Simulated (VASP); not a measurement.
Runs of VASP 6.6.1 on Pt. The structure is that of space group Im-3m (No. 229), or close to it. The cells are those of the table. 

```csv
cell,further INCAR settings,gap on the mesh (eV),pressure (GPa)
"a = 2.676, b = 2.676, c = 2.813 Å, angles 109.5, 109.5, 107.4°, 1 atom",ALGO = Fast; EDIFF = 1e-07; NBANDS = 11,none,-9.4
"a = 2.710, b = 2.710, c = 2.778 Å, angles 109.5, 109.5, 108.4°, 1 atom",ALGO = Fast; EDIFF = 1e-07; NBANDS = 11,none,(b)
"a = 2.790, b = 2.790, c = 2.698 Å, angles 109.5, 109.5, 110.8°, 1 atom",ALGO = Fast; EDIFF = 1e-07; NBANDS = 11,none,-10.4
"a = 2.665, b = 2.665, c = 2.825 Å, angles 109.5, 109.5, 107.0°, 1 atom",ALGO = Fast; EDIFF = 1e-07; NBANDS = 11,none,(a)
"a = 2.721, b = 2.721, c = 2.767 Å, angles 109.5, 109.5, 108.8°, 1 atom",ALGO = Fast; EDIFF = 1e-06; NBANDS = 11,none,-11.1
```

Alike in all rows: task single point; level PBEsol; potentials or basis VASP PAW PBE potentials, release 64 (Pt); no spin polarisation; k mesh 22 × 22 × 22; cutoff (eV) 520; smearing gaussian 0.15 eV.

**Question.** Estimate the missing entries.

**Answer.** (a) -8.7; (b) -10.8.

Caveats: the cell stands under tension; the PAW data sets were made with another functional, which shifts forces and pressure a little; spin-orbit coupling is left out, which moves the levels of the heavy elements.

A k mesh can miss the band edges, and the runs leave out spin-orbit coupling on Pt.

A gap of «none» marks levels without a gap at the run's occupations.

Time and hardware: 5 timed runs behind this (PBEsol single point) took 1.7 to 2.6 min of wall time each (median 2.2 min), on one MPI rank of AMD EPYC 9R45 (Zen 5). Launch command: `mpirun -np 1 vasp_std > vasp.out`. The hosts were shared with other jobs, which can slow a run.
